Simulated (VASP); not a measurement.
Crystal: Al2Cu.

```xyz
6
Lattice="-3.0335 3.0335 2.4385 3.0335 -3.0335 2.4385 3.0335 3.0335 -2.4385" Properties=species:S:1:pos:R:3 pbc="T T T"
Cu    0.0000    0.0000    1.2192
Cu    0.0000    0.0000    3.6578
Al    0.9592    2.0743    0.0000
Al   -0.9592    2.0743    2.4385
Al    2.0743    0.9592    2.4385
Al    3.9927    0.9592    0.0000
```

| Property | Result |
| --- | --- |
| Program | VASP 6.6.1 |
| Task | relaxation of cell and atoms |
| Functional | r2SCAN |
| Potentials or basis | VASP PAW PBE potentials, release 64 (Cu, Al) |
| Cutoff | 600 eV |
| k mesh | 7 × 7 × 7 |
| Occupations | fermi-dirac, width 0.05 eV |
| Spin | no spin polarisation |

At the start: pressure -4.1 GPa; volume 14.96 Å³/atom.

Problem. How do energy, volume and symmetry change on relaxing?

Solution. Over 7 steps the energy falls by 7.5 meV/atom and the volume is 14.40 Å³/atom (-3.7 %); space group I4/mcm (No. 140, to 0.1 Å) before and after.

The path:
```csv
step,energy change (eV),largest force (eV/Å),pressure (GPa),volume (Å³)
1,0.0000,0.0830,-4.07,89.76
2,-0.0359,0.0230,2.02,84.91
3,-0.0448,0.0434,-0.03,86.36
4,-0.0448,0.0425,0.09,86.30
5,-0.0451,0.0277,0.09,86.30
6,-0.0453,0.0055,0.07,86.32
7,-0.0453,0.0011,-0.01,86.42
```

Final structure:
```xyz
6
Lattice="-2.9941 2.9941 2.4100 2.9941 -2.9941 2.4100 2.9941 2.9941 -2.4100" Properties=species:S:1:pos:R:3 pbc="T T T"
Cu    0.0000    0.0000    1.2050
Cu    0.0000    0.0000    3.6150
Al    0.9526    2.0415    0.0000
Al   -0.9526    2.0415    2.4100
Al    2.0415    0.9526    2.4100
Al    3.9467    0.9526    0.0000
```

Caveat: the PAW data sets were made with another functional, which shifts forces and pressure a little.

Timing: the r2SCAN cell relaxation behind this (6 atoms in its input) took 13 min of wall time on one MPI rank of Intel Xeon 6975P-C (Granite Rapids). Command: `mpirun -np 1 vasp_std > vasp.out`. The host was shared, so the time is rough.
